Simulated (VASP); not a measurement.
Input of a VASP 6.6.1 run:

File INCAR:

```
PREC = Accurate
ENCUT = 520
EDIFF = 1E-6
ISMEAR = -1
SIGMA = 0.01
LREAL = Auto
LASPH = True
NELM = 80
ALGO = Normal
ISIF = 2
LWAVE = False
LCHARG = False
GGA = PE
IBRION = 2
NSW = 90
EDIFFG = -0.02
LUSENCCL = False
```

The input KPOINTS:

```
Automatic mesh
0
Gamma
  1 1 1
  0.25 0.25 0.25
```

The input POSCAR:

```
TiSi18N24
1.0
    7.6633883300      0.0000000000      0.0000000000
   -3.8316941700      6.6366889800      0.0000000000
    0.0000000000      0.0000000000      8.7784169900
Si N Ti
18 24 1
Direct
    0.2326048700      0.8249078600      0.2486315200
    0.4066885600      0.2319612600      0.0846840700
    0.8246554900      0.5923117200      0.0842046300
    0.1753304900      0.4075841500      0.2482978800
    0.5932917400      0.7679164000      0.2478294100
    0.7673541000      0.1749771000      0.0838937300
    0.2310993400      0.8249884700      0.5833333300
    0.4061108600      0.2310993400      0.4166666700
    0.8249884700      0.5938891400      0.4166666700
    0.1750115300      0.4061108600      0.5833333300
    0.5938891400      0.7689006600      0.5833333300
    0.7689006600      0.1750115300      0.4166666700
    0.2310146300      0.8239401000      0.9192454600
    0.4061108600      0.2310993400      0.7500000000
    0.8249884700      0.5938891400      0.7500000000
    0.1769313300      0.4079365700      0.9194029900
    0.5929987100      0.7697805100      0.9184623000
    0.7689006600      0.1750115300      0.7500000000
    0.3339538400      0.6669425700      0.2467564700
    0.6660276600      0.3329627900      0.0858440700
    0.9697952700      0.6710202800      0.2495120200
    0.2974019500      0.9704795000      0.0834757000
    0.6721432300      0.7017048600      0.0822056800
    0.3278177800      0.2981560800      0.2503436500
    0.0301021800      0.3289215500      0.0830538000
    0.7023183900      0.0293304100      0.2490309300
    0.3338588500      0.6669014700      0.5829064900
    0.6660672000      0.3325102600      0.4151772000
    0.9691753800      0.6699950300      0.5833333300
    0.2991803500      0.9691753800      0.4166666700
    0.6699950300      0.7008196500      0.4166666700
    0.3300049700      0.2991803500      0.5833333300
    0.0308246200      0.3300049700      0.4166666700
    0.7008196500      0.0308246200      0.5833333300
    0.3338961300      0.6673736500      0.9174036200
    0.6657476100      0.3323809300      0.7496383600
    0.9697144300      0.6623458900      0.9196494800
    0.2991803500      0.9691753800      0.7500000000
    0.6699950300      0.7008196500      0.7500000000
    0.3360142700      0.3066551300      0.9204923200
    0.0308246200      0.3300049700      0.7500000000
    0.6927400900      0.0296202200      0.9194695800
    0.0000000000      0.0000000000      0.5000000000
```

Potentials or basis: VASP PAW PBE potentials, release 64 (Si, N, Ti_sv).

The run is started by

```console
$ cat potpaw_PBE.64/Si/POTCAR potpaw_PBE.64/N/POTCAR potpaw_PBE.64/Ti_sv/POTCAR > POTCAR
$ mpirun -np 1 vasp_std > vasp.out
```

(1) Estimate the energy gained by relaxing.

(2) Predict the band gap on the k mesh.

Answers

(1) 8.1 meV/atom.

(2) 0.52 eV.

Time and hardware: the PBE relaxation behind this (43 atoms in its input) needed 20 min on one NVIDIA H100 GPU, with one MPI rank of AMD EPYC 7R13 (Zen 3). The host and GPU were shared with other jobs, which can slow a run.
